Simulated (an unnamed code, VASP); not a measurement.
## CdInS2 in VASP and in the unnamed code

File INCAR:

```
SYSTEM = CdInS2
ALGO = Normal
EDIFF = 1E-6
ENCUT = 520
GGA = PE
ISIF = 2
ISMEAR = 0
LASPH = .True.
LCHARG = .False.
LREAL = .False.
LWAVE = .False.
NBANDS = 26
NELM = 100
PREC = Accurate
SIGMA = 0.15
```

File KPOINTS:

```
k-points
0
Gamma
  12 12 6
  0 0 0
```

Contents of POSCAR:

```
CdInS2
1.0
    3.8084606644      0.0000000000      0.0000000000
   -1.9042303322      3.2982236847      0.0000000000
    0.0000000000      0.0000000000      7.0361310776
Cd In S
1 1 2
Direct
    0.0000000000      0.0000000000      0.0000000000
    0.0000000000      0.0000000000      0.5000000000
    0.6666666667      0.3333333333      0.7456400186
    0.3333333333      0.6666666667      0.2543599814
```

Input for the unnamed code:

```yaml
crystal:
  lattice:
    - [3.8084606644, 0.0, 0.0]
    - [-1.9042303322, 3.2982236847, 0.0]
    - [0.0, 0.0, 7.0361310776]
  atoms:
    - { symbol: Cd, position: [0.0, 0.0, 0.0] }
    - { symbol: In, position: [0.0, 0.0, 0.5] }
    - { symbol: S, position: [0.6666666667, 0.3333333333, 0.7456400186] }
    - { symbol: S, position: [0.3333333333, 0.6666666667, 0.2543599814] }
basis:
  ecutwfc: 420
kpoints:
  mp_grid: { grid: [12, 12, 6] }
hamiltonian:
  xc: pbe
scf:
  occupations: { method: gaussian, width: 0.15 }
output:
  forces: true
  stress: true
  eigenvalues: true
```

Alike in both runs: task single point; functional PBE; k mesh 12 × 12 × 6; occupations gaussian, width 0.15 eV; no spin polarisation.

|  | VASP | unnamed code |
| --- | --- | --- |
| version | VASP 6.6.1 | unnamed code |
| potentials or method | VASP PAW PBE potentials, release 64 (Cd, In_d, S) | scalar-relativistic, plane waves, PAW |
| plane-wave cutoff (eV) | 520 | 420 |
| valence electrons in the cell | 37 | 45 |

```tsv
	VASP	unnamed code	unnamed code less VASP
gap on the k mesh at the Fermi level (eV)	none	none	-
pressure (GPa)	-0.4	-0.5	-0.12
traceless stress, the component that is largest in VASP (GPa)	-2.62	-2.66	-0.043
rms of the force components (eV/Å)	0.093	0.103	+0.0098
```

Atom by atom the forces differ by 0.010 eV/Å (rms over components). A gap of «none» marks a metal or a gap that the smearing closes. VASP's potentials hold 37 valence electrons a cell and the unnamed code's 45, so a difference there can come from the potentials and not from the codes.

Cost of the runs:

|  | VASP | unnamed code |
| --- | --- | --- |
| wall time | not given | 6.5 s |
| run on | 1 core | 2 threads |
| processor | Intel Xeon 8259CL | Intel Xeon at 2.7 GHz |
| launch command | `mpirun -np 1 vasp_std > vasp.out` | `dft run input.yaml --threads 2 --pin off --max-ram 4096MiB --backend cpu --events-out ev --progress --plain --runs-dir out` |

Each time is that of a single run on a shared host, so it is rough. A time includes anything else that the run computed. The unnamed code was a development build.
